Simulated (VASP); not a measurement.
# K in VASP: a series of runs

Runs on K. Level: PBEsol. Tasks: single point.

Program: VASP 6.6.1. These are calculated values, not measurements. Logs are shortened: lines on timing, memory, paths and dates and some standing lists are left out, and cuts for length are marked.

### 1 The cell of the first run

It takes space group Cmcm (No. 63, orthorhombic). The conventional cell has a = 4.958 Å, b = 8.378 Å, c = 8.249 Å, α = 90.00°, β = 90.00°, γ = 90.00°.

### 2 Single point, PBEsol (strained)

The input, INCAR:

```
SYSTEM = K
  ALGO = Fast
  EDIFF = 1E-6
  ENCUT = 520
  GGA = PS
  ISIF = 2
  ISMEAR = 0
  LASPH = .True.
  LCHARG = .True.
  LELF = .True.
  LREAL = .False.
  LVHAR = .True.
  LWAVE = .False.
  NBANDS = 16
  NELM = 60
  PREC = Accurate
  SIGMA = 0.1
```

The input, KPOINTS:

```
k-points
0
Gamma
  10 10 6
  0 0 0
```

The input, POSCAR:

```
K
1.0
    2.4792370526     -4.1892363396      0.0000000000
    2.4792370526      4.1892363396      0.0000000000
    0.0000000000      0.0000000000      8.2489462266
K
2
Direct
    0.8082600526      0.1917399474      0.2500000000
    0.1917399474      0.8082600526      0.7500000000
```

Potentials or basis: VASP PAW PBE potentials, release 64 (K_sv).

Command:

```console
$ cat potpaw_PBE.64/K_sv/POTCAR > POTCAR
$ mpirun -np 1 vasp_std > vasp.out
```

OUTCAR:

```text
SYSTEM = K
   EDIFF = 1E-6
   ENCUT = 520
   GGA = PS
   ISIF = 2
   ISMEAR = 0
   LASPH = .True.
   LREAL = .False.
   NELM = 60
   PREC = Accurate

 ion  position               nearest neighbor table
   1  0.808  0.192  0.250-
   2  0.192  0.808  0.750-

  LATTYP: Found a base centered orthorhombic cell.
 ALAT       =     4.9584741052
 B/A-ratio  =     1.6897280295
 C/A-ratio  =     1.6636057891

  Lattice vectors:

 A1 = (   2.4792370526,  -4.1892363396,   0.0000000000)
 A2 = (   2.4792370526,   4.1892363396,   0.0000000000)
 A3 = (   0.0000000000,   0.0000000000,   8.2489462266)

Analysis of symmetry for initial positions (statically):
=====================================================================
 Subroutine PRICEL returns:
 Original cell was already a primitive cell.

 Routine SETGRP: Setting up the symmetry group for a
 base centered orthorhombic supercell.

 Subroutine GETGRP returns: Found  8 space group operations
 (whereof  4 operations were pure point group operations)
 out of a pool of  8 trial point group operations.

The static configuration has the point symmetry C_2h.
 The point group associated with its full space group is D_2h.

Analysis of symmetry for dynamics (positions and initial velocities):
=====================================================================
 Subroutine PRICEL returns:
 Original cell was already a primitive cell.

 Routine SETGRP: Setting up the symmetry group for a
 base centered orthorhombic supercell.

 Subroutine GETGRP returns: Found  8 space group operations
 (whereof  4 operations were pure point group operations)
 out of a pool of  8 trial point group operations.

The dynamic configuration has the point symmetry C_2h.
 The point group associated with its full space group is D_2h.

 Subroutine INISYM returns: Found  8 space group operations
 (whereof  4 operations are pure point group operations),
 and found     1 'primitive' translations

----------------------------------------------------------------------------------------

                                     Primitive cell

  volume of cell :     171.3489

  direct lattice vectors                    reciprocal lattice vectors
     2.479237053 -4.189236340  0.000000000     0.201674947 -0.119353495  0.000000000
     2.479237053  4.189236340  0.000000000     0.201674947  0.119353495  0.000000000
     0.000000000  0.000000000  8.248946227     0.000000000  0.000000000  0.121227606

  length of vectors
     4.867886345  4.867886345  8.248946227     0.234345985  0.234345985  0.121227606

  position of ions in fractional coordinates (direct lattice)
     0.808260053  0.191739947  0.250000000
     0.191739947  0.808260053  0.750000000

  ion indices of the primitive-cell ions
   primitive index   ion index
                 1           1
                 2           2

----------------------------------------------------------------------------------------

 KPOINTS: k-points

Automatic generation of k-mesh.
 Grid dimensions read from file:
 generate k-points for:   10   10    6

 Generating k-lattice:

  Cartesian coordinates                     Fractional coordinates (reciprocal lattice)
     0.020167495 -0.011935350  0.000000000     0.100000000  0.000000000  0.000000000
     0.020167495  0.011935350  0.000000000     0.000000000  0.100000000  0.000000000
     0.000000000  0.000000000  0.020204601     0.000000000  0.000000000  0.166666667

  Length of vectors
     0.023434599  0.023434599  0.020204601

  Shift w.r.t. Gamma in fractional coordinates (k-lattice)
     0.000000000  0.000000000  0.000000000

 Subroutine IBZKPT returns following result:
 ===========================================

 Found    124 irreducible k-points:

 Following reciprocal coordinates:
            Coordinates               Weight
  0.000000  0.000000  0.000000      1.000000
  0.100000 -0.000000  0.000000      4.000000
  0.200000 -0.000000  0.000000      4.000000
  0.300000  0.000000  0.000000      4.000000
  0.400000  0.000000  0.000000      4.000000
  0.500000  0.000000  0.000000      2.000000
[... 16 lines left out ...]
  0.300000  0.300000  0.000000      2.000000
  0.400000  0.300000  0.000000      4.000000
 [... further k-points ...]
   k-points           NKPTS =    124   k-points in BZ     NKDIM =    124   number of bands    NBANDS=     16
   number of dos      NEDOS =    301   number of ions     NIONS =      2
   total plane-waves  NPLWV =  82944
   dimension x,y,z NGX =    36 NGY =   36 NGZ =   64
   dimension x,y,z NGXF=    72 NGYF=   72 NGZF=  128
   ions per type =               2
   NGX,Y,Z   is equivalent  to a cutoff of  12.29, 12.29, 12.90 a.u.
   NGXF,Y,Z  is equivalent  to a cutoff of  24.59, 24.59, 25.80 a.u.
 SYSTEM =  K
   PREC   = accura    normal or accurate (medium, high low for compatibility)
   ISTART =      0    job   : 0-new  1-cont  2-samecut
   ICHARG =      2    charge: 1-file 2-atom 10-const
   ISPIN  =      1    spin polarized calculation?
   LNONCOLLINEAR =      F non collinear calculations
   LSORBIT =      F    spin-orbit coupling
   LASPH  =      T    aspherical Exc in radial PAW
   ENCUT  =  520.0 eV  38.22 Ry    6.18 a.u.   9.05  9.05 15.34*2*pi/ulx,y,z
   NELM   =     60;   NELMIN=  2; NELMDL= -5     # of ELM steps
   EDIFF  = 0.1E-05   stopping-criterion for ELM
   LREAL  =      F    real-space projection
   EDIFFG = 0.1E-04   stopping-criterion for IOM
   NSW    =      0    number of steps for IOM
   IBRION =     -1    ionic relax: 0-MD 1-quasi-New 2-CG
   NFREE  =      0    steps in history (QN), initial steepest desc. (CG)
   ISIF   =      2    stress and relaxation
   ISYM   =      2    0-nonsym 1-usesym 2-fastsym
   POTIM  = 0.5000    time-step for ionic-motion
   TEBEG  =    0.0;   TEEND  =   0.0 temperature during run
   PSTRESS=    0.0 pullay stress
   NELECT =      18.0000    total number of electrons
   NUPDOWN=      -1.0000    fix difference up-down
   EMIN   =  10.00;   EMAX   =-10.00  energy-range for DOS
   EFERMI =   0.00;   METHOD = LEGACY
   ISMEAR =     0;   SIGMA  =   0.10  broadening in eV -4-tet -1-fermi 0-gaus
   EFERMI_NEDOS =   21; number of points for ismear=-14 and -15
   IALGO  =     68    algorithm
   IMIX   =      4    mixing-type and parameters
     AMIX     =   0.40;   BMIX     =  1.00
     AMIX_MAG =   1.60;   BMIX_MAG =  1.00
  volume/ion in A,a.u.               =      85.67       578.16
  Fermi-wavevector in a.u.,A,eV,Ry     =   0.772453  1.459724  8.118367  0.596683
  Thomas-Fermi vector in A             =   1.874087
   LORBIT       =      0    0 simple, 1 ext, 2 COOP (PROOUT), +10 PAW based schemes
   GGA     = PS    functional components
   LHFCALC =     F    Hartree Fock is set to
   AEXX    =    0.0000 exact exchange contribution
   IVDW    =     0    specifies the selected vdW correction
   LEPSILON=     F    determine dielectric tensor
   LRPA    =     F    only Hartree local field effects (RPA)
 non-spin polarized calculation
 RMM-DIIS sequential band-by-band and
 Gauss-broadening in eV      SIGMA  =   0.10
  energy-cutoff  :      520.00
  volume of cell :      171.35
 maximum number of plane-waves:      4654
   NGX = 19   NGY = 19   NGZ = 31

 number of electron      18.0000001 magnetization

 Free energy of the ion-electron system (eV)
  ---------------------------------------------------
  ext. energy  EPLUGINS =         0.00000000
  ---------------------------------------------------
  free energy    TOTEN  =        -2.21807593 eV

  energy without entropy =       -2.20974284  energy(sigma->0) =       -2.21390939

 E-fermi :  -0.4735     XC(G=0):  -5.3309

 val. band max:       -0.4753259963   @ k =   0.5000   0.4000   0.1667
 cond. band min:      -0.4645119046   @ k =   0.5000   0.3000   0.3333
 fundamental gap:      0.0108140916
 Fermi energy:        -0.4735179477

 k-point     1 :       0.0000    0.0000    0.0000
  band No.  band energies     occupation
      1     -32.5669      2.00000
      2     -32.5654      2.00000
      3     -16.1202      2.00000
      4     -16.0913      2.00000
      5     -16.0860      2.00000
      6     -16.0843      2.00000
[... 8 lines left out ...]
     15       3.8923      0.00000
     16       3.9019      0.00000

 k-point     2 :       0.1000   -0.0000    0.0000
  band No.  band energies     occupation
      1     -32.5668      2.00000
      2     -32.5653      2.00000
      3     -16.1189      2.00000
      4     -16.0937      2.00000
      5     -16.0877      2.00000
      6     -16.0873      2.00000
[... 8 lines left out ...]
     15       3.7713      0.00000
     16       3.9535      0.00000

 k-point     3 :       0.2000   -0.0000    0.0000
  band No.  band energies     occupation
      1     -32.5663      2.00000
      2     -32.5651      2.00000
      3     -16.1154      2.00000
      4     -16.1008      2.00000
      5     -16.0957      2.00000
      6     -16.0904      2.00000
[... 8 lines left out ...]
     15       3.6522      0.00000
     16       3.8912      0.00000

 k-point     4 :       0.3000    0.0000    0.0000
  band No.  band energies     occupation
      1     -32.5658      2.00000
      2     -32.5648      2.00000
      3     -16.1104      2.00000
      4     -16.1102      2.00000
      5     -16.1057      2.00000
      6     -16.0934      2.00000
[... 8 lines left out ...]
     15       3.7885      0.00000
     16       3.7919      0.00000
[... 324 lines left out ...]
 k-point    22 :      -0.2000    0.2000    0.0000
  band No.  band energies     occupation
      1     -32.5664      2.00000
      2     -32.5650      2.00000
      3     -16.1166      2.00000
      4     -16.0986      2.00000
      5     -16.0954      2.00000
      6     -16.0947      2.00000
[... 8 lines left out ...]
     15       3.6124      0.00000
     16       3.8076      0.00000

 k-point    23 :       0.3000    0.3000    0.0000
  band No.  band energies     occupation
      1     -32.5648      2.00000
      2     -32.5646      2.00000
      3     -16.1140      2.00000
      4     -16.1104      2.00000
      5     -16.1072      2.00000
      6     -16.1028      2.00000
[... 8 lines left out ...]
     15       2.2635      0.00000
     16       2.8038      0.00000

 k-point    24 :       0.4000    0.3000    0.0000
  band No.  band energies     occupation
      1     -32.5649      2.00000
      2     -32.5644      2.00000
      3     -16.1149      2.00000
      4     -16.1114      2.00000
      5     -16.1071      2.00000
      6     -16.1031      2.00000
[... 8 lines left out ...]
     15       2.2309      0.00000
     16       3.0835      0.00000

 [... further k-points ...]

------------------------ aborting loop because EDIFF is reached ----------------------------------------

  FORCE on cell =-STRESS in cart. coord.  units (eV):
  Direction    XX          YY          ZZ          XY          YZ          ZX
  --------------------------------------------------------------------------------------
  -------------------------------------------------------------------------------------
  Total       -0.4415256     -0.5144216     -0.6151264      0.0000000      0.0000000      0.0000000
  in kB       -4.1284316     -4.8100364     -5.7516644      0.0000000      0.0000000      0.0000000
  external PRESSURE =      -4.8967108 kB  Pullay stress =       0.0000000 kB

 VOLUME and BASIS-vectors are now :
 -----------------------------------------------------------------------------
  energy-cutoff  :      520.00
  volume of cell :      171.35
      direct lattice vectors                 reciprocal lattice vectors
     2.479237053 -4.189236340  0.000000000     0.201674947 -0.119353495  0.000000000
     2.479237053  4.189236340  0.000000000     0.201674947  0.119353495  0.000000000
     0.000000000  0.000000000  8.248946227     0.000000000  0.000000000  0.121227606

 POSITION                                       TOTAL-FORCE (eV/Angst)
 -----------------------------------------------------------------------------------
      2.47924     -2.58275      2.06224         0.000000     -0.010270     -0.000000
      2.47924      2.58275      6.18671         0.000000      0.010270      0.000000
 -----------------------------------------------------------------------------------
    total drift:                                0.000000      0.000000     -0.000000

  FREE ENERGIE OF THE ION-ELECTRON SYSTEM (eV)
  ---------------------------------------------------
  free  energy   TOTEN  =        -2.2180759310 eV

  energy  without entropy=       -2.2097428432  energy(sigma->0) =       -2.21390939
```

It took 1.8 min on 1 thread of Intel Xeon 6975P-C (Granite Rapids), shared host; peak memory 0.45 GiB.

What came out:

| Property | Result |
| --- | --- |
| Free energy | -2.2181 eV |
| Pressure | -0.5 GPa |
| Largest force | 0.010 eV/Å |
| Band gap on the k mesh | zero (bands 9 and 10 overlap by 2.26 eV) |

Forces in eV/Å, atoms in the order of the input:
```
K    0.000 -0.010  0.000
K    0.000  0.010  0.000
```

Stress tensor (GPa, compression positive):
```
-0.41  0.00  0.00
 0.00 -0.48  0.00
 0.00  0.00 -0.58
```

Caveat: the cell differs from its parent crystal (strained); the PAW data sets were made with another functional, which shifts forces and pressure a little.

[end of part 1 of 2]
